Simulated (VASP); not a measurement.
Input of a VASP 6.6.1 run:

Contents of INCAR:

```
ALGO     = Normal         # electronic algorithm
EDIFF    = 1E-6           # SCF threshold, eV
ENCUT    = 500            # plane-wave cutoff, eV
GGA      = PE             # functional
GGA_COMPAT= F            
ISIF     = 2              # what is computed and relaxed
ISMEAR   = 0              # smearing method
LASPH    = T              # aspherical terms in the spheres
LCHARG   = F              # write CHGCAR
LREAL    = F              # projectors in reciprocal space
LWAVE    = F              # write WAVECAR
NBANDS   = 23             # bands
NELM     = 120            # most SCF steps
PREC     = Accurate       # precision mode
SIGMA    = 0.2            # smearing width, eV
```

Contents of KPOINTS:

```
k-points
0
Gamma
  4 4 4
```

POSCAR

```
CaB6
1.0
    2.5270609743      1.4589993315      4.5360002081
   -2.5270609743      1.4589993315      4.5360002081
    0.0000000000     -2.9179986698      4.5360002059
Ca B
1 6
Direct
    0.9734950909      0.9734950909      0.9734950909
    0.1405447676      0.8064859811      0.4735138508
    0.4735138508      0.1405447676      0.8064859811
    0.8064859811      0.4735138508      0.1405447676
    0.4735138508      0.8064859811      0.1405447676
    0.8064859811      0.1405447676      0.4735138508
    0.1405447676      0.4735138508      0.8064859811
```

Potentials or basis: VASP PAW PBE potentials, release 64 (Ca_sv, B).

Run with:

```sh
$ cat potpaw_PBE.64/Ca_sv/POTCAR potpaw_PBE.64/B/POTCAR > POTCAR
$ mpirun -np 1 vasp_std > vasp.out
```

Question: Predict the band gap on the k mesh.

Answer: Zero (bands 14 and 15 overlap by 2.26 eV).

Question: Estimate the pressure.

Answer: 0.0 GPa.

Forces in eV/Å, atoms in the order of the input:
```
Ca   0.000  0.000  0.002
B    0.003  0.000  0.000
B   -0.002  0.002  0.000
B   -0.001 -0.003  0.000
B    0.001 -0.003  0.000
B   -0.003  0.000  0.000
B    0.002  0.002  0.000
```

Caveat: the k points lie up to 0.38 Å⁻¹ apart, too coarse for converged energies and pressures of a metal.

Run time: the PBE single point behind this (7 atoms in its input) needed 36 s of wall time on one MPI rank of Intel Xeon 8259CL. The host was shared with other jobs.
